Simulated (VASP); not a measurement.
Input of a VASP 6.6.1 run:

The input INCAR:

```
PREC     = Accurate       # precision mode
ENCUT    = 520            # plane-wave cutoff, eV
EDIFF    = 1E-6           # SCF threshold, eV
ISMEAR   = 0              # smearing method
SIGMA    = 0.1            # smearing width, eV
LREAL    = False          # projectors in reciprocal space
LASPH    = True           # aspherical terms in the spheres
NELM     = 100            # most SCF steps
ALGO     = Fast           # electronic algorithm
ISIF     = 2              # what is computed and relaxed
LWAVE    = False          # write WAVECAR
LCHARG   = False          # write CHGCAR
GGA      = PE             # functional
IVDW     = 12             # dispersion correction
NBANDS   = 44             # bands
```

Contents of KPOINTS:

```
Automatic mesh
0
Gamma
  12 12 8
```

The input POSCAR:

```
CoSn
1.0
    5.2407009794      0.0000000000      0.0000000000
   -2.6203504897      4.5385801818      0.0000000000
    0.0000000000      0.0000000000      4.1859873954
Co Sn
3 3
Direct
    0.0000000000      0.5000000000      0.0000000000
    0.5000000000      0.5000000000      0.0000000000
    0.5000000000      0.0000000000      0.0000000000
    0.6666666667      0.3333333333      0.5000000000
    0.3333333333      0.6666666667      0.5000000000
    0.0000000000      0.0000000000      0.0000000000
```

Potentials or basis: VASP PAW PBE potentials, release 64 (Co, Sn_d).

Command:

```bash
$ cat potpaw_PBE.64/Co/POTCAR potpaw_PBE.64/Sn_d/POTCAR > POTCAR
$ mpirun -np 1 vasp_std > vasp.out
```

Predict the band gap on the k mesh.

zero (an odd number of electrons rules out a gap without spin polarisation).

What does it give for the dispersion energy per atom?

-0.434 eV.

Predict the pressure.

-0.1 GPa.

Stress tensor (GPa, compression positive):
```
-0.11  0.00  0.00
 0.00 -0.11  0.00
 0.00  0.00 -0.20
```

Caveat: spin-orbit coupling is left out, which moves the levels of the heavy elements; the run has no spin polarisation. Spin polarisation is off, so any magnetic state and its effect on volume and gap are missing.

The PBE+D3(BJ) single point behind this (6 atoms in its input) needed 4.2 min on one MPI rank of Intel Xeon 6975P-C (Granite Rapids). The host was shared with other jobs.
